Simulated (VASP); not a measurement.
# CuI in VASP: notebook

CuI is run at these levels: r2SCAN; tasks: single point.

Program: VASP 6.6.1. These are calculated values, not measurements. Logs are shortened: lines on timing, memory, paths and dates and some standing lists are left out, and cuts for length are marked.

## Step 1: The cell of the first run

Symmetry: I-4m2, No. 119, tetragonal system. Conventional cell: a = 4.260 Å, b = 4.260 Å, c = 6.145 Å, α = 90.00°, β = 90.00°, γ = 90.00°. Within 3.5 Å of Cu (site symmetry -4m2) lie 4 I at 2.63 Å. Within 3.5 Å of I (site symmetry -4m2) lie 4 Cu at 2.63 Å.

## Step 2: Single point, r2SCAN (uniaxial x strain +2.0%)

Input file POSCAR:

```
CuI
1.0
    0.0000000000      3.0120291147      3.0120291147
    3.0722696970      0.0000000000      3.0120291147
    3.0722696970      3.0120291147      0.0000000000
Cu I
1 1
Direct
    0.0000000000      0.0000000000      0.0000000000
    0.2500000000      0.2500000000      0.2500000000
```

Input file INCAR.step1:

```
ALGO = Normal
EDIFF = 1E-4
ENCUT = 520
GGA = PE
ISMEAR = 0
LASPH = T
LCHARG = F
LREAL = F
LWAVE = T
NBANDS = 16
NELM = 100
PREC = Accurate
SIGMA = 0.01
```

Input file INCAR.step2:

```
ALGO = Normal
EDIFF = 1E-7
ENCUT = 520
ISIF = 2
ISMEAR = 0
ISTART = 1
LASPH = T
LCHARG = F
LMIXTAU = T
LREAL = F
LWAVE = F
METAGGA = R2SCAN
NBANDS = 16
NELM = 100
PREC = Accurate
SIGMA = 0.01
```

Input file KPOINTS:

```
k-points
0
Gamma
  8 8 8
```

Potentials or basis: VASP PAW PBE potentials, release 64 (Cu, I).

Started as:

```console
> cat potpaw_PBE.64/Cu/POTCAR potpaw_PBE.64/I/POTCAR > POTCAR
> cp INCAR.step1 INCAR
> mpirun -np 1 vasp_std > vasp.out
> cp INCAR.step2 INCAR
> mpirun -np 1 vasp_std > vasp.out
```

OUTCAR:

```text
EDIFF = 1E-7
   ENCUT = 520
   ISIF = 2
   ISMEAR = 0
   ISTART = 1
   LASPH = T
   LREAL = F
   METAGGA = R2SCAN
   NELM = 100
   PREC = Accurate

 ion  position               nearest neighbor table
   1  0.000  0.000  0.000-   2 2.63   2 2.63   2 2.63   2 2.63
   2  0.250  0.250  0.250-   1 2.63   1 2.63   1 2.63   1 2.63

  LATTYP: Found a body centered tetragonal cell.
 ALAT       =     4.2596524243
 C/A-ratio  =     1.4424978336

  Lattice vectors:

 A1 = (   3.0722696970,   0.0000000000,   3.0120291147)
 A2 = (   3.0722696970,   0.0000000000,  -3.0120291147)
 A3 = (  -3.0722696970,   3.0120291147,   0.0000000000)

Analysis of symmetry for initial positions (statically):
=====================================================================
 Subroutine PRICEL returns:
 Original cell was already a primitive cell.

 Routine SETGRP: Setting up the symmetry group for a
 body centered tetragonal supercell.

 Subroutine GETGRP returns: Found  8 space group operations
 (whereof  8 operations were pure point group operations)
 out of a pool of 16 trial point group operations.

The static configuration has the point symmetry D_2d.

Analysis of symmetry for dynamics (positions and initial velocities):
=====================================================================
 Subroutine PRICEL returns:
 Original cell was already a primitive cell.

 Routine SETGRP: Setting up the symmetry group for a
 body centered tetragonal supercell.

 Subroutine GETGRP returns: Found  8 space group operations
 (whereof  8 operations were pure point group operations)
 out of a pool of 16 trial point group operations.

The dynamic configuration has the point symmetry D_2d.

 Subroutine INISYM returns: Found  8 space group operations
 (whereof  8 operations are pure point group operations),
 and found     1 'primitive' translations

----------------------------------------------------------------------------------------

                                     Primitive cell

  volume of cell :      55.7452

  direct lattice vectors                    reciprocal lattice vectors
     0.000000000  3.012029115  3.012029115    -0.162746129  0.166001051  0.166001051
     3.072269697  0.000000000  3.012029115     0.162746129 -0.166001051  0.166001051
     3.072269697  3.012029115  0.000000000     0.162746129  0.166001051 -0.166001051

  length of vectors
     4.259652424  4.302459817  4.302459817     0.285655388  0.285655388  0.285655388

  position of ions in fractional coordinates (direct lattice)
     0.000000000  0.000000000  0.000000000
     0.250000000  0.250000000  0.250000000

  ion indices of the primitive-cell ions
   primitive index   ion index
                 1           1
                 2           2

----------------------------------------------------------------------------------------

 KPOINTS: k-points

Automatic generation of k-mesh.
 Grid dimensions read from file:
 generate k-points for:    8    8    8

 Generating k-lattice:

  Cartesian coordinates                     Fractional coordinates (reciprocal lattice)
    -0.020343266  0.020750131  0.020750131     0.125000000  0.000000000  0.000000000
     0.020343266 -0.020750131  0.020750131     0.000000000  0.125000000  0.000000000
     0.020343266  0.020750131 -0.020750131     0.000000000  0.000000000  0.125000000

  Length of vectors
     0.035706923  0.035706923  0.035706923

  Shift w.r.t. Gamma in fractional coordinates (k-lattice)
     0.000000000  0.000000000  0.000000000

 Subroutine IBZKPT returns following result:
 ===========================================

 Found     59 irreducible k-points:

 Following reciprocal coordinates:
            Coordinates               Weight
  0.000000  0.000000  0.000000      1.000000
  0.125000  0.000000  0.000000      8.000000
  0.250000  0.000000  0.000000      8.000000
  0.375000  0.000000  0.000000      8.000000
  0.500000  0.000000  0.000000      4.000000
  0.125000  0.125000  0.000000      4.000000
[... 16 lines left out ...]
  0.250000  0.125000  0.125000      4.000000
  0.375000  0.125000  0.125000      8.000000
 [... further k-points ...]
   k-points           NKPTS =     59   k-points in BZ     NKDIM =     59   number of bands    NBANDS=     16
   number of dos      NEDOS =    301   number of ions     NIONS =      2
   total plane-waves  NPLWV =  32768
   dimension x,y,z NGX =    32 NGY =   32 NGZ =   32
   dimension x,y,z NGXF=    64 NGYF=   64 NGZF=   64
   ions per type =               1   1
   NGX,Y,Z   is equivalent  to a cutoff of  12.49, 12.36, 12.36 a.u.
   NGXF,Y,Z  is equivalent  to a cutoff of  24.98, 24.73, 24.73 a.u.
 SYSTEM =  unknown system
   PREC   = accura    normal or accurate (medium, high low for compatibility)
   ISTART =      1    job   : 0-new  1-cont  2-samecut
   ICHARG =      0    charge: 1-file 2-atom 10-const
   ISPIN  =      1    spin polarized calculation?
   LNONCOLLINEAR =      F non collinear calculations
   LSORBIT =      F    spin-orbit coupling
   LASPH  =      T    aspherical Exc in radial PAW
   ENCUT  =  520.0 eV  38.22 Ry    6.18 a.u.   7.92  8.00  8.00*2*pi/ulx,y,z
   NELM   =    100;   NELMIN=  2; NELMDL=  0     # of ELM steps
   EDIFF  = 0.1E-06   stopping-criterion for ELM
   LREAL  =      F    real-space projection
   EDIFFG = 0.1E-05   stopping-criterion for IOM
   NSW    =      0    number of steps for IOM
   IBRION =     -1    ionic relax: 0-MD 1-quasi-New 2-CG
   NFREE  =      0    steps in history (QN), initial steepest desc. (CG)
   ISIF   =      2    stress and relaxation
   ISYM   =      2    0-nonsym 1-usesym 2-fastsym
   POTIM  = 0.5000    time-step for ionic-motion
   TEBEG  =    0.0;   TEEND  =   0.0 temperature during run
   PSTRESS=    0.0 pullay stress
   NELECT =      18.0000    total number of electrons
   NUPDOWN=      -1.0000    fix difference up-down
   EMIN   =  10.00;   EMAX   =-10.00  energy-range for DOS
   EFERMI =   0.00;   METHOD = LEGACY
   ISMEAR =     0;   SIGMA  =   0.01  broadening in eV -4-tet -1-fermi 0-gaus
   EFERMI_NEDOS =   21; number of points for ismear=-14 and -15
   IALGO  =     38    algorithm
   IMIX   =      4    mixing-type and parameters
     AMIX     =   0.40;   BMIX     =  1.00
     AMIX_MAG =   1.60;   BMIX_MAG =  1.00
  volume/ion in A,a.u.               =      27.87       188.09
  Fermi-wavevector in a.u.,A,eV,Ry     =   1.123129  2.122407 17.162655  1.261420
  Thomas-Fermi vector in A             =   2.259794
   LORBIT       =      0    0 simple, 1 ext, 2 COOP (PROOUT), +10 PAW based schemes
   METAGGA = R2SCAN    functional components
   LHFCALC =     F    Hartree Fock is set to
   AEXX    =    0.0000 exact exchange contribution
   IVDW    =     0    specifies the selected vdW correction
   LEPSILON=     F    determine dielectric tensor
   LRPA    =     F    only Hartree local field effects (RPA)
 non-spin polarized calculation
 Gauss-broadening in eV      SIGMA  =   0.01
  energy-cutoff  :      520.00
  volume of cell :       55.75
 maximum number of plane-waves:      1516
   NGX = 15   NGY = 15   NGZ = 15

 number of electron      18.0000017 magnetization

 Free energy of the ion-electron system (eV)
  ---------------------------------------------------
  ext. energy  EPLUGINS =         0.00000000
  ---------------------------------------------------
  free energy    TOTEN  =       -35.79167994 eV

  energy without entropy =      -35.79167994  energy(sigma->0) =      -35.79167994

 E-fermi :   4.3433     XC(G=0):  -9.4475

 val. band max:        4.2635396081   @ k =   0.0000   0.0000   0.0000
 cond. band min:       5.8652481642   @ k =   0.0000   0.0000   0.0000
 fundamental gap:      1.6017085561
 Fermi energy:         4.3433248189

 k-point     1 :       0.0000    0.0000    0.0000
  band No.  band energies     occupation
      1     -10.2676      2.00000
      2       0.4399      2.00000
      3       0.4658      2.00000
      4       0.4659      2.00000
      5       2.4141      2.00000
      6       2.4301      2.00000
[... 8 lines left out ...]
     15      14.0909      0.00000
     16      14.3940      0.00000

 k-point     2 :       0.1250    0.0000    0.0000
  band No.  band energies     occupation
      1     -10.1917      2.00000
      2       0.1583      2.00000
      3       0.4499      2.00000
      4       0.4742      2.00000
      5       2.4088      2.00000
      6       2.4230      2.00000
[... 8 lines left out ...]
     15      13.6781      0.00000
     16      13.6965      0.00000

 k-point     3 :       0.2500    0.0000    0.0000
  band No.  band energies     occupation
      1      -9.9972      2.00000
      2      -0.5563      2.00000
      3       0.4488      2.00000
      4       0.4919      2.00000
      5       2.4087      2.00000
      6       2.4170      2.00000
[... 8 lines left out ...]
     15      13.4124      0.00000
     16      13.6280      0.00000

 k-point     4 :       0.3750    0.0000    0.0000
  band No.  band energies     occupation
      1      -9.7836      2.00000
      2      -1.2522      2.00000
      3       0.4427      2.00000
      4       0.5055      2.00000
      5       2.4322      2.00000
      6       2.4326      2.00000
[... 8 lines left out ...]
     15      14.3239      0.00000
     16      14.3932      0.00000
[... 324 lines left out ...]
 k-point    22 :       0.0000    0.1250    0.1250
  band No.  band energies     occupation
      1     -10.1691      2.00000
      2       0.1090      2.00000
      3       0.4512      2.00000
      4       0.4513      2.00000
      5       2.3814      2.00000
      6       2.4424      2.00000
[... 8 lines left out ...]
     15      14.0481      0.00000
     16      14.5481      0.00000

 k-point    23 :       0.2500    0.1250    0.1250
  band No.  band energies     occupation
      1     -10.0737      2.00000
      2      -0.2095      2.00000
      3       0.3559      2.00000
      4       0.5057      2.00000
      5       2.3951      2.00000
      6       2.4272      2.00000
[... 8 lines left out ...]
     15      13.6556      0.00000
     16      14.6893      0.00000

 k-point    24 :       0.3750    0.1250    0.1250
  band No.  band energies     occupation
      1      -9.8697      2.00000
      2      -0.8199      2.00000
      3       0.2450      2.00000
      4       0.5245      2.00000
      5       2.3860      2.00000
      6       2.4465      2.00000
[... 8 lines left out ...]
     15      14.2717      0.00000
     16      15.0542      0.00000

 [... further k-points ...]
[... 5 lines left out ...]
  --------------------------------------------------------------------------------------
  -------------------------------------------------------------------------------------
  Total       -0.3946621     -0.2637631     -0.2637631     -0.0000000      0.0000000     -0.0000000
  in kB      -11.3430093     -7.5808327     -7.5808327     -0.0000000      0.0000000     -0.0000000
  external PRESSURE =      -8.8348916 kB  Pullay stress =       0.0000000 kB

 VOLUME and BASIS-vectors are now :
 -----------------------------------------------------------------------------
  energy-cutoff  :      520.00
  volume of cell :       55.75
      direct lattice vectors                 reciprocal lattice vectors
     0.000000000  3.012029115  3.012029115    -0.162746129  0.166001051  0.166001051
     3.072269697  0.000000000  3.012029115     0.162746129 -0.166001051  0.166001051
     3.072269697  3.012029115  0.000000000     0.162746129  0.166001051 -0.166001051

 POSITION                                       TOTAL-FORCE (eV/Angst)
 -----------------------------------------------------------------------------------
      0.00000      0.00000      0.00000        -0.000000     -0.000000     -0.000000
      1.53613      1.50601      1.50601         0.000000      0.000000      0.000000
 -----------------------------------------------------------------------------------
    total drift:                                0.000008      0.000009      0.000009

  FREE ENERGIE OF THE ION-ELECTRON SYSTEM (eV)
  ---------------------------------------------------
  free  energy   TOTEN  =       -35.7916799374 eV

  energy  without entropy=      -35.7916799374  energy(sigma->0) =      -35.79167994
```

Run time: 2.3 min. Hardware: 1 thread of Intel Xeon Platinum 8259CL at 2.50GHz (Skylake/Cascade Lake), shared host; peak memory 0.22 GiB.

What came out:

- Free energy: -35.7917 eV
- Pressure: -0.9 GPa
- Band gap on the k mesh: 1.60 eV

Levels at points of the mesh, in eV from the valence-band top:
| k point | band 5 | band 6 | band 7 | band 8 | band 9 | band 10 | band 11 | band 12 | band 13 | band 14 |
| --- | --- | --- | --- | --- | --- | --- | --- | --- | --- | --- |
| (0.00, 0.00, 0.00) | -1.85 | -1.83 | -0.03 | 0.00 | 0.00 | 1.60 | 5.22 | 5.25 | 5.25 | 8.64 |
| (0.50, 0.00, 0.00) | -1.82 | -1.81 | -1.78 | -0.74 | -0.70 | 2.53 | 5.67 | 5.81 | 7.71 | 9.65 |
| (0.50, 0.50, 0.00) | -1.87 | -1.77 | -1.74 | -1.52 | -1.49 | 2.90 | 3.12 | 9.83 | 10.30 | 10.43 |
| (0.00, 0.50, 0.50) | -1.89 | -1.78 | -1.75 | -1.50 | -1.50 | 2.99 | 3.27 | 9.66 | 10.41 | 10.41 |

Caveat: the cell differs from its parent crystal (uniaxial x strain +2.0%); the PAW data sets were made with another functional, which shifts forces and pressure a little; spin-orbit coupling is left out, which moves the levels of the heavy elements.

## Step 3: Single point, r2SCAN (epitaxial 111 strain -1.0%)

Input file POSCAR:

```
CuI
1.0
    0.0359686952      3.0178775187      3.0178775187
    3.0178775187      0.0359686952      3.0178775187
    3.0178775187      3.0178775187      0.0359686952
Cu I
1 1
Direct
    0.0013850234      0.0013850234      0.0013850234
    0.2486149766      0.2486149766      0.2486149766
```

Input file INCAR.step1:

```
SYSTEM = CuI
  PREC = Accurate
  ENCUT = 520
  ISMEAR = 0
  SIGMA = 0.01
  LREAL = .FALSE.
  LASPH = .TRUE.
  NELM = 80
  NBANDS = 16
  GGA = PE
  ALGO = Normal
  EDIFF = 1E-4
  LWAVE = .TRUE.
  LCHARG = .FALSE.
```

Input file INCAR.step2:

```
SYSTEM = CuI
  PREC = Accurate
  ENCUT = 520
  EDIFF = 1E-7
  ISMEAR = 0
  SIGMA = 0.01
  LREAL = .FALSE.
  LASPH = .TRUE.
  NELM = 80
  ALGO = Normal
  ISIF = 2
  LWAVE = .FALSE.
  LCHARG = .FALSE.
  METAGGA = R2SCAN
  LMIXTAU = .TRUE.
  NBANDS = 16
  ISTART = 1
```

Input file KPOINTS:

```
regular mesh
0
G
  8 8 8
  0 0 0
```

Potentials or basis: VASP PAW PBE potentials, release 64 (Cu, I).

Started as:

```console
> cat potpaw_PBE.64/Cu/POTCAR potpaw_PBE.64/I/POTCAR > POTCAR
> cp INCAR.step1 INCAR
> mpirun -np 1 vasp_std > vasp.out
> cp INCAR.step2 INCAR
> mpirun -np 1 vasp_std > vasp.out
```

Run time: 2.1 min. Hardware: 1 thread of Intel Xeon Platinum 8259CL at 2.50GHz (Skylake/Cascade Lake), shared host; peak memory 0.22 GiB.

The run converged. Its results:

```
Free energy            : -35.7927 eV
Pressure               : 0.5 GPa
Band gap on the k mesh : 1.70 eV
```

Stress tensor (GPa, compression positive):
```
 0.49 -0.28 -0.28
-0.28  0.49 -0.28
-0.28 -0.28  0.49
```

Levels at points of the mesh, in eV from the valence-band top:
| k point | band 7 | band 8 | band 9 | band 10 | band 11 | band 12 |
| --- | --- | --- | --- | --- | --- | --- |
| (0.00, 0.00, 0.00) | -0.03 | 0.00 | 0.00 | 1.70 | 5.07 | 5.27 |
| (0.50, 0.00, 0.00) | -1.90 | -0.81 | -0.74 | 2.53 | 5.67 | 5.70 |
| (0.50, 0.50, 0.00) | -1.88 | -1.63 | -1.61 | 2.85 | 3.18 | 9.99 |
| (0.50, 0.50, 0.50) | -1.93 | -0.76 | -0.76 | 2.70 | 5.81 | 5.81 |

Caveat: the cell differs from its parent crystal (epitaxial 111 strain -1.0%); the PAW data sets were made with another functional, which shifts forces and pressure a little; spin-orbit coupling is left out, which moves the levels of the heavy elements.
